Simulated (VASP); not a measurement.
Set up this calculation in VASP 6.6.1, as the native input.

```
Task                   : single point
Functional             : PBE
Potentials or basis    : VASP PAW PBE potentials, release 64 (Pb_d, S, Se)
Cutoff                 : 520 eV
k mesh                 : 12 × 12 × 1
Occupations            : fermi-dirac, width 0.02 eV
Spin                   : no spin polarisation
Dipole correction      : yes
Further INCAR settings : ALGO = Normal; EDIFF = 1e-06; NBANDS = 20
```

The structure of PbSeS lies in POSCAR:

```
PbSeS
1.0
    3.9320808108      0.0000000000      0.0000000000
   -1.9660404054      3.4052818718      0.0000000000
    0.0000000000      0.0000000000     30.1315814032
Pb S Se
1 1 1
Direct
    0.0000000000      0.0000000000      0.3004956753
    0.3333333333      0.6666666667      0.3511230918
    0.6666666667      0.3333333333      0.2444510289
```

These files were run (other wordings do the same):

INCAR

```
PREC = Accurate ; ENCUT = 520
EDIFF = 1E-6 ; ISMEAR = -1
SIGMA = 0.02 ; LREAL = F
LASPH = T ; NELM = 80
ALGO = Normal ; ISIF = 2
LWAVE = F ; LCHARG = F
LDIPOL = T ; IDIPOL = 3
DIPOL = 0.5 0.5 0.299 ; GGA = PE
NBANDS = 20
```

KPOINTS

```
Automatic mesh
0
Gamma
  12 12 1
```

Potentials or basis: VASP PAW PBE potentials, release 64 (Pb_d, S, Se).

Run with:

```sh
$ cat potpaw_PBE.64/Pb_d/POTCAR potpaw_PBE.64/S/POTCAR potpaw_PBE.64/Se/POTCAR > POTCAR
$ mpirun -np 1 vasp_std > vasp.out
```

Results of the run:

- Largest force: 0.010 eV/Å
- Band gap on the k mesh: 0.24 eV (least direct gap 0.56 eV)

Caveat: spin-orbit coupling is left out, which moves the levels of the heavy elements.

Wall time 7 min on 1 thread of Intel Xeon 8259CL, with other jobs on the host, peak memory 0.58 GiB.
